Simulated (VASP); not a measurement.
# C in VASP: a series of runs

C is run at these levels: PBE; tasks: single point.

All numbers are computed with VASP 6.6.1; they aren't measurements. Logs are shortened: lines on timing, memory, paths and dates and some standing lists are left out, and cuts for length are marked.

**1. The cell of the first run**

The cell holds a slab with vacuum, 1 atom: a = 1.725 Å, b = 1.725 Å, c = 16.000 Å, α = 90.00°, β = 90.00°, γ = 120.00°.

**2. Single point, PBE**

Input file INCAR:

```
SYSTEM = C
PREC = Accurate
ENCUT = 520
EDIFF = 1E-6
ISMEAR = -1
SIGMA = 0.03
LREAL = .False.
LASPH = .True.
NELM = 120
ALGO = Normal
ISIF = 2
LWAVE = .False.
LCHARG = .True.
LDIPOL = .True.
IDIPOL = 3
DIPOL = 0.5 0.5 0.500
GGA = PE
LELF = .True.
LVHAR = .True.
LVACPOTAV = .True.
NBANDS = 8
GGA_COMPAT = .False.
NELMDL = -8
```

Input file KPOINTS:

```
regular mesh
0
Gamma
  21 21 1
  0 0 0
```

Input file POSCAR:

```
C
1.0
    1.7253859014      0.0000000000      0.0000000000
   -0.8626929507      1.4942280220      0.0000000000
    0.0000000000      0.0000000000     16.0000000000
C
1
Direct
    0.0000000000      0.0000000000      0.5000000000
```

Potentials or basis: VASP PAW PBE potentials, release 64 (C).

Started as:

```sh
$ cat potpaw_PBE.64/C/POTCAR > POTCAR
$ mpirun -np 1 vasp_std > vasp.out
```

OUTCAR:

```text
SYSTEM = C
   PREC = Accurate
   ENCUT = 520
   EDIFF = 1E-6
   ISMEAR = -1
   LREAL = .False.
   LASPH = .True.
   NELM = 120
   ISIF = 2
   GGA = PE
   NELMDL = -8

 ion  position               nearest neighbor table
   1  0.000  0.000  0.500-

  LATTYP: Found a hexagonal cell.
 ALAT       =     1.7253859014
 C/A-ratio  =     9.2732877828

  Lattice vectors:

 A1 = (   1.7253859014,   0.0000000000,   0.0000000000)
 A2 = (  -0.8626929507,   1.4942280220,   0.0000000000)
 A3 = (   0.0000000000,   0.0000000000,  16.0000000000)

Analysis of symmetry for initial positions (statically):
=====================================================================
 Subroutine PRICEL returns:
 Original cell was already a primitive cell.

 Routine SETGRP: Setting up the symmetry group for a
 hexagonal supercell.

 Subroutine GETGRP returns: Found 24 space group operations
 (whereof 24 operations were pure point group operations)
 out of a pool of 24 trial point group operations.

The static configuration has the point symmetry D_6h.

Analysis of symmetry for dynamics (positions and initial velocities):
=====================================================================
 Subroutine PRICEL returns:
 Original cell was already a primitive cell.

 Routine SETGRP: Setting up the symmetry group for a
 hexagonal supercell.

 Subroutine GETGRP returns: Found 24 space group operations
 (whereof 24 operations were pure point group operations)
 out of a pool of 24 trial point group operations.

The dynamic configuration has the point symmetry D_6h.

 Subroutine INISYM returns: Found 24 space group operations
 (whereof 24 operations are pure point group operations),
 and found     1 'primitive' translations

----------------------------------------------------------------------------------------

                                     Primitive cell

  volume of cell :      41.2499

  direct lattice vectors                    reciprocal lattice vectors
     1.725385901  0.000000000  0.000000000     0.579580486  0.334620950  0.000000000
    -0.862692951  1.494228022  0.000000000     0.000000000  0.669241900  0.000000000
     0.000000000  0.000000000 16.000000000     0.000000000  0.000000000  0.062500000

  length of vectors
     1.725385901  1.725385901 16.000000000     0.669241900  0.669241900  0.062500000

  position of ions in fractional coordinates (direct lattice)
     0.000000000  0.000000000  0.500000000

  ion indices of the primitive-cell ions
   primitive index   ion index
                 1           1

----------------------------------------------------------------------------------------

 KPOINTS: regular mesh

Automatic generation of k-mesh.
 Grid dimensions read from file:
 generate k-points for:   21   21    1

 Generating k-lattice:

  Cartesian coordinates                     Fractional coordinates (reciprocal lattice)
     0.027599071  0.015934331  0.000000000     0.047619048  0.000000000  0.000000000
     0.000000000  0.031868662  0.000000000     0.000000000  0.047619048  0.000000000
     0.000000000  0.000000000  0.062500000     0.000000000  0.000000000  1.000000000

  Length of vectors
     0.031868662  0.031868662  0.062500000

  Shift w.r.t. Gamma in fractional coordinates (k-lattice)
     0.000000000  0.000000000  0.000000000

 Subroutine IBZKPT returns following result:
 ===========================================

 Found     48 irreducible k-points:

 Following reciprocal coordinates:
            Coordinates               Weight
  0.000000  0.000000  0.000000      1.000000
  0.047619  0.000000  0.000000      6.000000
  0.095238  0.000000  0.000000      6.000000
  0.142857  0.000000  0.000000      6.000000
  0.190476  0.000000  0.000000      6.000000
  0.238095 -0.000000  0.000000      6.000000
[... 16 lines left out ...]
  0.142857  0.095238  0.000000     12.000000
  0.190476  0.095238  0.000000     12.000000
 [... further k-points ...]
   k-points           NKPTS =     48   k-points in BZ     NKDIM =     48   number of bands    NBANDS=      8
   number of dos      NEDOS =    301   number of ions     NIONS =      1
   total plane-waves  NPLWV =  23520
   dimension x,y,z NGX =    14 NGY =   14 NGZ =  120
   dimension x,y,z NGXF=    28 NGYF=   28 NGZF=  240
   ions per type =               1
   NGX,Y,Z   is equivalent  to a cutoff of  13.49, 13.49, 12.47 a.u.
   NGXF,Y,Z  is equivalent  to a cutoff of  26.98, 26.98, 24.94 a.u.
 SYSTEM =  C
   PREC   = accura    normal or accurate (medium, high low for compatibility)
   ISTART =      0    job   : 0-new  1-cont  2-samecut
   ICHARG =      2    charge: 1-file 2-atom 10-const
   ISPIN  =      1    spin polarized calculation?
   LNONCOLLINEAR =      F non collinear calculations
   LSORBIT =      F    spin-orbit coupling
   LASPH  =      T    aspherical Exc in radial PAW
   ENCUT  =  520.0 eV  38.22 Ry    6.18 a.u.   3.21  3.21 29.75*2*pi/ulx,y,z
   NELM   =    120;   NELMIN=  2; NELMDL= -8     # of ELM steps
   EDIFF  = 0.1E-05   stopping-criterion for ELM
   LREAL  =      F    real-space projection
   EDIFFG = 0.1E-04   stopping-criterion for IOM
   NSW    =      0    number of steps for IOM
   IBRION =     -1    ionic relax: 0-MD 1-quasi-New 2-CG
   NFREE  =      0    steps in history (QN), initial steepest desc. (CG)
   ISIF   =      2    stress and relaxation
   ISYM   =      2    0-nonsym 1-usesym 2-fastsym
   POTIM  = 0.5000    time-step for ionic-motion
   TEBEG  =    0.0;   TEEND  =   0.0 temperature during run
   PSTRESS=    0.0 pullay stress
   NELECT =       4.0000    total number of electrons
   NUPDOWN=      -1.0000    fix difference up-down
   EMIN   =  10.00;   EMAX   =-10.00  energy-range for DOS
   EFERMI =   0.00;   METHOD = LEGACY
   ISMEAR =    -1;   SIGMA  =   0.03  broadening in eV -4-tet -1-fermi 0-gaus
   EFERMI_NEDOS =   21; number of points for ismear=-14 and -15
   IALGO  =     38    algorithm
   IMIX   =      4    mixing-type and parameters
     AMIX     =   0.40;   BMIX     =  1.00
     AMIX_MAG =   1.60;   BMIX_MAG =  1.00
  volume/ion in A,a.u.               =      41.25       278.37
  Fermi-wavevector in a.u.,A,eV,Ry     =   0.752120  1.421301  7.696604  0.565684
  Thomas-Fermi vector in A             =   1.849258
   LORBIT       =      0    0 simple, 1 ext, 2 COOP (PROOUT), +10 PAW based schemes
   GGA     = PE    functional components
   LHFCALC =     F    Hartree Fock is set to
   AEXX    =    0.0000 exact exchange contribution
   IVDW    =     0    specifies the selected vdW correction
   LEPSILON=     F    determine dielectric tensor
   LRPA    =     F    only Hartree local field effects (RPA)
 non-spin polarized calculation
  energy-cutoff  :      520.00
  volume of cell :       41.25
 maximum number of plane-waves:      1145
 NGX is ok and might be reduce to    14
   NGX =  7   NGY =  7   NGZ = 59

 number of electron       4.0000000 magnetization

 dipolmoment           0.000000      0.000000     -0.000000 electrons x Angstroem

 Free energy of the ion-electron system (eV)
  ---------------------------------------------------
  ext. energy  EPLUGINS =         0.00000000
  ---------------------------------------------------
  free energy    TOTEN  =        -5.28846522 eV

  energy without entropy =       -5.28607286  energy(sigma->0) =       -5.28726904

 E-fermi :  -2.2063     XC(G=0):  -2.8080

 val. band max:       -2.2088311531   @ k =   0.3333   0.0952   0.0000
 cond. band min:      -2.1995200353   @ k =   0.2857   0.1905   0.0000
 fundamental gap:      0.0093111178
 Fermi energy:        -2.2063125647

 k-point     1 :       0.0000    0.0000    0.0000
  band No.  band energies     occupation
      1     -23.3017      2.00000
      2     -10.5862      2.00000
      3       0.9392      0.00000
      4       1.9671      0.00000
      5       2.4383      0.00000
      6       4.0748      0.00000
      7       4.6565      0.00000
      8       7.4843      0.00000

 k-point     2 :       0.0476    0.0000    0.0000
  band No.  band energies     occupation
      1     -23.1869      2.00000
      2     -10.4487      2.00000
      3       1.0858      0.00000
      4       2.1181      0.00000
      5       2.5898      0.00000
      6       4.2257      0.00000
      7       4.8038      0.00000
      8       7.6335      0.00000

 k-point     3 :       0.0952    0.0000    0.0000
  band No.  band energies     occupation
      1     -22.8431      2.00000
      2     -10.0377      2.00000
      3       1.5239      0.00000
      4       2.5710      0.00000
      5       3.0439      0.00000
      6       4.6781      0.00000
      7       5.2428      0.00000
      8       8.0804      0.00000

 k-point     4 :       0.1429    0.0000    0.0000
  band No.  band energies     occupation
      1     -22.2715      2.00000
      2      -9.3571      2.00000
      3       2.2451      0.00000
      4       3.3250      0.00000
      5       3.7985      0.00000
      6       5.4311      0.00000
      7       5.9566      0.00000
      8       8.8232      0.00000

 k-point     5 :       0.1905    0.0000    0.0000
  band No.  band energies     occupation
      1     -21.4747      2.00000
      2      -8.4149      2.00000
      3       3.2108      0.00000
      4       4.3785      0.00000
      5       4.8415      0.00000
      6       6.4830      0.00000
      7       6.7622      0.00000
      8       8.3025      0.00000

 k-point     6 :       0.2381   -0.0000    0.0000
  band No.  band energies     occupation
      1     -20.4576      2.00000
      2      -7.2251      2.00000
      3       3.9669      0.00000
      4       5.6965      0.00000
      5       5.7278      0.00000
      6       6.4201      0.00000
      7       7.8299      0.00000
      8       8.6284      0.00000

 k-point     7 :       0.2857    0.0000    0.0000
  band No.  band energies     occupation
      1     -19.2294      2.00000
      2      -5.8124      2.00000
      3       2.2074      0.00000
      4       6.6020      0.00000
      5       7.3648      0.00000
      6       7.9601      0.00000
      7       9.3451      0.00000
      8       9.4621      0.00000
[... 133 lines left out ...]
 k-point    20 :       0.4286    0.0476    0.0000
  band No.  band energies     occupation
      1     -13.8182      2.00000
      2      -6.2457      2.00000
      3      -0.3005      0.00000
      4       6.8886      0.00000
      5      12.0998      0.00000
      6      14.6862      0.00000
      7      16.1556      0.00000
      8      16.3123      0.00000

 k-point    21 :       0.4762    0.0476    0.0000
  band No.  band energies     occupation
      1     -13.0686      2.00000
      2      -7.1842      2.00000
      3       0.2620      0.00000
      4       6.7854      0.00000
      5      11.6129      0.00000
      6      17.4755      0.00000
      7      17.8519      0.00000
      8      18.5292      0.00000

 k-point    22 :       0.0952    0.0952    0.0000
  band No.  band energies     occupation
      1     -21.9290      2.00000
      2      -8.9516      2.00000
      3       2.6729      0.00000
      4       3.7769      0.00000
      5       4.2501      0.00000
      6       5.8824      0.00000
      7       6.3725      0.00000
      8       9.2676      0.00000

 k-point    23 :       0.1429    0.0952    0.0000
  band No.  band energies     occupation
      1     -21.1330      2.00000
      2      -8.0147      2.00000
      3       3.6212      0.00000
      4       4.8292      0.00000
      5       5.2874      0.00000
      6       6.9331      0.00000
      7       7.0835      0.00000
      8       8.4829      0.00000

 k-point    24 :       0.1905    0.0952    0.0000
  band No.  band energies     occupation
      1     -20.1162      2.00000
      2      -6.8327      2.00000
      3       4.2943      0.00000
      4       6.0233      0.00000
      5       6.1767      0.00000
      6       6.8141      0.00000
      7       8.2779      0.00000
      8       8.3119      0.00000

 [... further k-points ...]

------------------------ aborting loop because EDIFF is reached ----------------------------------------

  FORCE on cell =-STRESS in cart. coord.  units (eV):
  Direction    XX          YY          ZZ          XY          YZ          ZX
  --------------------------------------------------------------------------------------
  -------------------------------------------------------------------------------------
  Total       -0.2182277     -0.2182277     -0.0060946      0.0000000     -0.0000000     -0.0000000
  in kB       -8.4761270     -8.4761270     -0.2367172      0.0000000     -0.0000000     -0.0000000
  external PRESSURE =      -5.7296570 kB  Pullay stress =       0.0000000 kB

 VOLUME and BASIS-vectors are now :
 -----------------------------------------------------------------------------
  energy-cutoff  :      520.00
  volume of cell :       41.25
      direct lattice vectors                 reciprocal lattice vectors
     1.725385901  0.000000000  0.000000000     0.579580486  0.334620950  0.000000000
    -0.862692951  1.494228022  0.000000000     0.000000000  0.669241900  0.000000000
     0.000000000  0.000000000 16.000000000     0.000000000  0.000000000  0.062500000

 POSITION                                       TOTAL-FORCE (eV/Angst)
 -----------------------------------------------------------------------------------
      0.00000      0.00000      8.00000        -0.000000      0.000000      0.000000
 -----------------------------------------------------------------------------------
    total drift:                               -0.000000      0.000000     -0.000000

  FREE ENERGIE OF THE ION-ELECTRON SYSTEM (eV)
  ---------------------------------------------------
  free  energy   TOTEN  =        -5.2884652178 eV

  energy  without entropy=       -5.2860728598  energy(sigma->0) =       -5.28726904

 vacuum level on the upper side and lower side of the slab         2.122         2.122
```

It took 31 s on 1 thread of Intel Xeon 8481C, shared host; peak memory 0.15 GiB.

What came out:

* Free energy: -5.2885 eV
* Band gap on the k mesh: zero (bands 2 and 3 overlap by 1.23 eV)

Levels at points of the mesh, in eV from the Fermi level:
| k point | band 1 | band 2 | band 3 | band 4 | band 5 | band 6 | band 7 |
| --- | --- | --- | --- | --- | --- | --- | --- |
| (0.00, 0.00, 0.00) | -21.10 | -8.38 | 3.15 | 4.17 | 4.64 | 6.28 | 6.86 |

**3. Single point, PBE**

This run uses another cell than the first one.

Input file INCAR:

```
  PREC = Accurate
  ENCUT = 520
  EDIFF = 1E-6
  ISMEAR = -1
  SIGMA = 0.03
  LREAL = False
  LASPH = True
  NELM = 120
  ALGO = Normal
  ISIF = 2
  LWAVE = False
  LCHARG = True
  LDIPOL = True
  IDIPOL = 3
  DIPOL = 0.5 0.5 0.462
  GGA = PE
  LELF = True
  LVHAR = True
  LVACPOTAV = True
  NBANDS = 8
  GGA_COMPAT = False
  NELMDL = -8
```

Input file KPOINTS:

```
regular mesh
0
Gamma
  24 24 1
```

Input file POSCAR:

```
C
1.0
    1.7253859014      0.0000000000      0.0000000000
   -0.8626929507      1.4942280220      0.0000000000
    0.0000000000      0.0000000000     23.8000000000
C
1
Direct
    0.0000000000      0.0000000000      0.4621848739
```

Potentials or basis: VASP PAW PBE potentials, release 64 (C).

Started as:

```sh
$ cat potpaw_PBE.64/C/POTCAR > POTCAR
$ mpirun -np 1 vasp_std > vasp.out
```

Wall time 40 s (1 thread of Intel Xeon (Emerald Rapids), shared host); peak memory 0.17 GiB.

Results (log left out):

```
Free energy            : -5.2862 eV
Band gap on the k mesh : zero (bands 2 and 3 overlap by 0.80 eV)
```

Levels at points of the mesh, in eV from the Fermi level:
```
           k point  band 1  band 2  band 3  band 4  band 5  band 6  band 7
(0.00, 0.00, 0.00)  -21.25   -8.57    2.90    3.84    4.13    4.71    5.04
(0.50, 0.00, 0.00)  -11.11   -5.18    2.21    9.38   13.49   19.32   19.68
```

**4. Single point, PBE**

Edit INCAR of step 3 so:

```diff
@@ -11,10 +11,7 @@
   LWAVE = False
-  LCHARG = True
+  LCHARG = False
   LDIPOL = True
   IDIPOL = 3
-  DIPOL = 0.5 0.5 0.462
+  DIPOL = 0.5 0.5 0.500
   GGA = PE
-  LELF = True
-  LVHAR = True
-  LVACPOTAV = True
   NBANDS = 8
```

Input file KPOINTS:

```
Automatic mesh
0
Gamma
  21 21 1
```

Input file POSCAR:

```
C
1.0
    1.7253859014      0.0000000000      0.0000000000
   -0.8626929507      1.4942280220      0.0000000000
    0.0000000000      0.0000000000     16.0000000000
C
1
Direct
    0.0000000000      0.0000000000      0.5000000000
```

Started as:

```sh
$ cat potpaw_PBE.64/C/POTCAR > POTCAR
$ mpirun -np 1 vasp_std > vasp.out
```

It took 16 s on 1 thread of Intel Xeon (Emerald Rapids), shared host; peak memory 0.15 GiB.

The run converged. Its results:

| Item | Value |
| --- | --- |
| Free energy | -5.2885 eV |
| Band gap on the k mesh | zero (bands 2 and 3 overlap by 1.23 eV) |

Levels at points of the mesh, in eV from the Fermi level:
| k point | band 1 | band 2 | band 3 | band 4 | band 5 | band 6 | band 7 |
| --- | --- | --- | --- | --- | --- | --- | --- |
| (0.00, 0.00, 0.00) | -21.10 | -8.38 | 3.15 | 4.17 | 4.64 | 6.28 | 6.86 |

(Part 1 of 2 ends here.)

The gap in the log of VASP goes by the Fermi energy; the results here count the filled bands.